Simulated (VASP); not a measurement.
# TiNi (Pm-3m) in VASP: notebook

The runs below take TiNi through single point, relaxation of cell and atoms, with PBEsol.

Program: VASP 6.6.1. These are calculated values, not measurements. Logs are shortened: lines on timing, memory, paths and dates and some standing lists are left out, and cuts for length are marked.

### 1 The cell of the first run

It takes space group Pm-3m (No. 221, cubic). The conventional cell has a = 2.970 Å, b = 2.970 Å, c = 2.970 Å, α = 90.00°, β = 90.00°, γ = 90.00°. Ni (site symmetry m-3m) has 8 Ti at 2.57 Å and 6 Ni at 2.97 Å within 3.4 Å. Ti (site symmetry m-3m) has 8 Ni at 2.57 Å and 6 Ti at 2.97 Å within 3.4 Å.

### 2 Single point, PBEsol

INCAR reads:

```
SYSTEM = TiNi
ALGO = Normal
EDIFF = 1E-7
ENCUT = 520
GGA = PS
ISIF = 2
ISMEAR = 1
LASPH = .TRUE.
LCHARG = .FALSE.
LREAL = .FALSE.
LWAVE = .FALSE.
NBANDS = 18
NELM = 60
PREC = Accurate
SIGMA = 0.1
```

KPOINTS reads:

```
k-points
0
G
  16 16 16
  0 0 0
```

POSCAR reads:

```
TiNi
1.0
    2.9702465116      0.0000000000      0.0000000000
    0.0000000000      2.9702465116      0.0000000000
    0.0000000000      0.0000000000      2.9702465116
Ni Ti
1 1
Direct
    0.0000000000      0.0000000000      0.0000000000
    0.5000000000      0.5000000000      0.5000000000
```

Potentials or basis: VASP PAW PBE potentials, release 64 (Ni, Ti_sv).

The run is started by

```
$ cat potpaw_PBE.64/Ni/POTCAR potpaw_PBE.64/Ti_sv/POTCAR > POTCAR
$ mpirun -np 1 vasp_std > vasp.out
```

OUTCAR:

```text
SYSTEM = TiNi
   EDIFF = 1E-7
   ENCUT = 520
   GGA = PS
   ISIF = 2
   ISMEAR = 1
   LASPH = .TRUE.
   LREAL = .FALSE.
   NELM = 60
   PREC = Accurate

 ion  position               nearest neighbor table
   1  0.000  0.000  0.000-   2 2.57   2 2.57   2 2.57   2 2.57   2 2.57   2 2.57   2 2.57   2 2.57

   2  0.500  0.500  0.500-   1 2.57   1 2.57   1 2.57   1 2.57   1 2.57   1 2.57   1 2.57   1 2.57

  LATTYP: Found a simple cubic cell.
 ALAT       =     2.9702465116

  Lattice vectors:

 A1 = (   2.9702465116,   0.0000000000,   0.0000000000)
 A2 = (   0.0000000000,   2.9702465116,   0.0000000000)
 A3 = (   0.0000000000,   0.0000000000,   2.9702465116)

Analysis of symmetry for initial positions (statically):
=====================================================================
 Subroutine PRICEL returns:
 Original cell was already a primitive cell.

 Routine SETGRP: Setting up the symmetry group for a
 simple cubic supercell.

 Subroutine GETGRP returns: Found 48 space group operations
 (whereof 48 operations were pure point group operations)
 out of a pool of 48 trial point group operations.

The static configuration has the point symmetry O_h .

Analysis of symmetry for dynamics (positions and initial velocities):
=====================================================================
 Subroutine PRICEL returns:
 Original cell was already a primitive cell.

 Routine SETGRP: Setting up the symmetry group for a
 simple cubic supercell.

 Subroutine GETGRP returns: Found 48 space group operations
 (whereof 48 operations were pure point group operations)
 out of a pool of 48 trial point group operations.

The dynamic configuration has the point symmetry O_h .

 Subroutine INISYM returns: Found 48 space group operations
 (whereof 48 operations are pure point group operations),
 and found     1 'primitive' translations

----------------------------------------------------------------------------------------

                                     Primitive cell

  volume of cell :      26.2046

  direct lattice vectors                    reciprocal lattice vectors
     2.970246512  0.000000000  0.000000000     0.336672393  0.000000000  0.000000000
     0.000000000  2.970246512  0.000000000     0.000000000  0.336672393  0.000000000
     0.000000000  0.000000000  2.970246512     0.000000000  0.000000000  0.336672393

  length of vectors
     2.970246512  2.970246512  2.970246512     0.336672393  0.336672393  0.336672393

  position of ions in fractional coordinates (direct lattice)
     0.000000000  0.000000000  0.000000000
     0.500000000  0.500000000  0.500000000

  ion indices of the primitive-cell ions
   primitive index   ion index
                 1           1
                 2           2

----------------------------------------------------------------------------------------

 KPOINTS: k-points

Automatic generation of k-mesh.
 Grid dimensions read from file:
 generate k-points for:   16   16   16

 Generating k-lattice:

  Cartesian coordinates                     Fractional coordinates (reciprocal lattice)
     0.021042025  0.000000000  0.000000000     0.062500000  0.000000000  0.000000000
     0.000000000  0.021042025  0.000000000     0.000000000  0.062500000  0.000000000
     0.000000000  0.000000000  0.021042025     0.000000000  0.000000000  0.062500000

  Length of vectors
     0.021042025  0.021042025  0.021042025

  Shift w.r.t. Gamma in fractional coordinates (k-lattice)
     0.000000000  0.000000000  0.000000000

 Subroutine IBZKPT returns following result:
 ===========================================

 Found    165 irreducible k-points:

 Following reciprocal coordinates:
            Coordinates               Weight
  0.000000  0.000000  0.000000      1.000000
  0.062500  0.000000  0.000000      6.000000
  0.125000  0.000000  0.000000      6.000000
  0.187500  0.000000  0.000000      6.000000
  0.250000  0.000000  0.000000      6.000000
  0.312500  0.000000  0.000000      6.000000
[... 16 lines left out ...]
  0.437500  0.125000  0.000000     24.000000
  0.500000  0.125000  0.000000     12.000000
 [... further k-points ...]
   k-points           NKPTS =    165   k-points in BZ     NKDIM =    165   number of bands    NBANDS=     18
   number of dos      NEDOS =    301   number of ions     NIONS =      2
   total plane-waves  NPLWV =  13824
   dimension x,y,z NGX =    24 NGY =   24 NGZ =   24
   dimension x,y,z NGXF=    48 NGYF=   48 NGZF=   48
   ions per type =               1   1
   NGX,Y,Z   is equivalent  to a cutoff of  13.43, 13.43, 13.43 a.u.
   NGXF,Y,Z  is equivalent  to a cutoff of  26.87, 26.87, 26.87 a.u.
 SYSTEM =  TiNi
   PREC   = accura    normal or accurate (medium, high low for compatibility)
   ISTART =      0    job   : 0-new  1-cont  2-samecut
   ICHARG =      2    charge: 1-file 2-atom 10-const
   ISPIN  =      1    spin polarized calculation?
   LNONCOLLINEAR =      F non collinear calculations
   LSORBIT =      F    spin-orbit coupling
   LASPH  =      T    aspherical Exc in radial PAW
   ENCUT  =  520.0 eV  38.22 Ry    6.18 a.u.   5.52  5.52  5.52*2*pi/ulx,y,z
   NELM   =     60;   NELMIN=  2; NELMDL= -5     # of ELM steps
   EDIFF  = 0.1E-06   stopping-criterion for ELM
   LREAL  =      F    real-space projection
   EDIFFG = 0.1E-05   stopping-criterion for IOM
   NSW    =      0    number of steps for IOM
   IBRION =     -1    ionic relax: 0-MD 1-quasi-New 2-CG
   NFREE  =      0    steps in history (QN), initial steepest desc. (CG)
   ISIF   =      2    stress and relaxation
   ISYM   =      2    0-nonsym 1-usesym 2-fastsym
   POTIM  = 0.5000    time-step for ionic-motion
   TEBEG  =    0.0;   TEEND  =   0.0 temperature during run
   PSTRESS=    0.0 pullay stress
   NELECT =      22.0000    total number of electrons
   NUPDOWN=      -1.0000    fix difference up-down
   EMIN   =  10.00;   EMAX   =-10.00  energy-range for DOS
   EFERMI =   0.00;   METHOD = LEGACY
   ISMEAR =     1;   SIGMA  =   0.10  broadening in eV -4-tet -1-fermi 0-gaus
   EFERMI_NEDOS =   21; number of points for ismear=-14 and -15
   IALGO  =     38    algorithm
   IMIX   =      4    mixing-type and parameters
     AMIX     =   0.40;   BMIX     =  1.00
     AMIX_MAG =   1.60;   BMIX_MAG =  1.00
  volume/ion in A,a.u.               =      13.10        88.42
  Fermi-wavevector in a.u.,A,eV,Ry     =   1.544389  2.918471 32.451744  2.385136
  Thomas-Fermi vector in A             =   2.649916
   LORBIT       =      0    0 simple, 1 ext, 2 COOP (PROOUT), +10 PAW based schemes
   GGA     = PS    functional components
   LHFCALC =     F    Hartree Fock is set to
   AEXX    =    0.0000 exact exchange contribution
   IVDW    =     0    specifies the selected vdW correction
   LEPSILON=     F    determine dielectric tensor
   LRPA    =     F    only Hartree local field effects (RPA)
 non-spin polarized calculation
 Methfessel and Paxton  Order N= 1 SIGMA  =   0.10
  energy-cutoff  :      520.00
  volume of cell :       26.20
 maximum number of plane-waves:       739
 NGX is ok and might be reduce to    24
   NGX = 11   NGY = 11   NGZ = 11

 number of electron      21.9999984 magnetization

 Free energy of the ion-electron system (eV)
  ---------------------------------------------------
  ext. energy  EPLUGINS =         0.00000000
  ---------------------------------------------------
  free energy    TOTEN  =       -15.20640664 eV

  energy without entropy =      -15.20752727  energy(sigma->0) =      -15.20678018

 E-fermi :   9.7006     XC(G=0): -12.7615

 val. band max:        9.6951120855   @ k =   0.2500   0.0625   0.0000
 cond. band min:       9.7027557747   @ k =   0.3125   0.3125   0.0000
 fundamental gap:      0.0076436892
 Fermi energy:         9.7005765723

 k-point     1 :       0.0000    0.0000    0.0000
  band No.  band energies     occupation
      1     -47.2133      2.00000
      2     -23.4013      2.00000
      3     -23.4013      2.00000
      4     -23.4013      2.00000
      5       1.7860      2.00000
      6       5.7053      2.00000
[... 10 lines left out ...]
     17      18.4964      0.00000
     18      18.4964      0.00000

 k-point     2 :       0.0625    0.0000    0.0000
  band No.  band energies     occupation
      1     -47.2120      2.00000
      2     -23.4137      2.00000
      3     -23.4003      2.00000
      4     -23.4003      2.00000
      5       1.8642      2.00000
      6       5.7370      2.00000
[... 10 lines left out ...]
     17      18.6815      0.00000
     18      18.6815      0.00000

 k-point     3 :       0.1250    0.0000    0.0000
  band No.  band energies     occupation
      1     -47.2083      2.00000
      2     -23.4491      2.00000
      3     -23.3977      2.00000
      4     -23.3977      2.00000
      5       2.0958      2.00000
      6       5.8307      2.00000
[... 10 lines left out ...]
     17      19.1972      0.00000
     18      19.1972      0.00000

 k-point     4 :       0.1875    0.0000    0.0000
  band No.  band energies     occupation
      1     -47.2027      2.00000
      2     -23.5017      2.00000
      3     -23.3936      2.00000
      4     -23.3936      2.00000
      5       2.4713      2.00000
      6       5.9652      2.00000
[... 375 lines left out ...]
      4     -23.3760      2.00000
      5       4.4397      2.00000
      6       6.2670      2.00000
[... 10 lines left out ...]
     17      20.9168      0.00000
     18      23.3598      0.00000

 k-point    23 :       0.4375    0.1250    0.0000
  band No.  band energies     occupation
      1     -47.1755      2.00000
      2     -23.7029      2.00000
      3     -23.4216      2.00000
      4     -23.3732      2.00000
      5       5.0481      2.00000
      6       6.1069      2.00000
[... 10 lines left out ...]
     17      21.6303      0.00000
     18      23.9082      0.00000

 k-point    24 :       0.5000    0.1250    0.0000
  band No.  band energies     occupation
      1     -47.1741      2.00000
      2     -23.7147      2.00000
      3     -23.4205      2.00000
      4     -23.3722      2.00000
      5       5.4162      2.00000
      6       5.9039      2.00000
[... 10 lines left out ...]
     17      21.9750      0.00000
     18      23.7131      0.00000

 [... further k-points ...]
[... 5 lines left out ...]
  --------------------------------------------------------------------------------------
  -------------------------------------------------------------------------------------
  Total       -0.0294354     -0.0294354     -0.0294354     -0.0000000     -0.0000000      0.0000000
  in kB       -1.7997101     -1.7997101     -1.7997101     -0.0000000     -0.0000000      0.0000000
  external PRESSURE =      -1.7997101 kB  Pullay stress =       0.0000000 kB

 VOLUME and BASIS-vectors are now :
 -----------------------------------------------------------------------------
  energy-cutoff  :      520.00
  volume of cell :       26.20
      direct lattice vectors                 reciprocal lattice vectors
     2.970246512  0.000000000  0.000000000     0.336672393  0.000000000  0.000000000
     0.000000000  2.970246512  0.000000000     0.000000000  0.336672393  0.000000000
     0.000000000  0.000000000  2.970246512     0.000000000  0.000000000  0.336672393

 POSITION                                       TOTAL-FORCE (eV/Angst)
 -----------------------------------------------------------------------------------
      0.00000      0.00000      0.00000         0.000000      0.000000      0.000000
      1.48512      1.48512      1.48512         0.000000      0.000000      0.000000
 -----------------------------------------------------------------------------------
    total drift:                                0.000000      0.000000     -0.000000

  FREE ENERGIE OF THE ION-ELECTRON SYSTEM (eV)
  ---------------------------------------------------
  free  energy   TOTEN  =       -15.2064066369 eV

  energy  without entropy=      -15.2075272689  energy(sigma->0) =      -15.20678018
```

Wall time 43 s (1 thread of AMD EPYC 9R45 (Zen 5), shared host); peak memory 0.17 GiB.

What came out:

```
Free energy            : -15.2064 eV
Pressure               : -0.2 GPa
Band gap on the k mesh : zero (band 11 reaches 10.21 eV, above the bottom of band 12 at 8.41 eV)
```

Levels at points of the mesh, in eV from the Fermi level:
| k point | band 9 | band 10 | band 11 | band 12 | band 13 | band 14 |
| --- | --- | --- | --- | --- | --- | --- |
| (0.00, 0.00, 0.00) | -2.04 | -2.04 | 0.45 | 0.45 | 2.67 | 2.67 |
| (0.50, 0.00, 0.00) | -2.14 | -1.72 | -0.78 | -0.60 | 0.65 | 0.65 |
| (0.50, 0.50, 0.00) | -1.31 | -0.75 | 0.51 | 0.51 | 0.94 | 2.36 |
| (0.50, 0.50, 0.50) | -2.21 | -2.21 | -1.29 | -1.29 | 3.22 | 3.22 |

Caveat: the PAW data sets were made with another functional, which shifts forces and pressure a little.

(Part 1 of 2 ends here.)
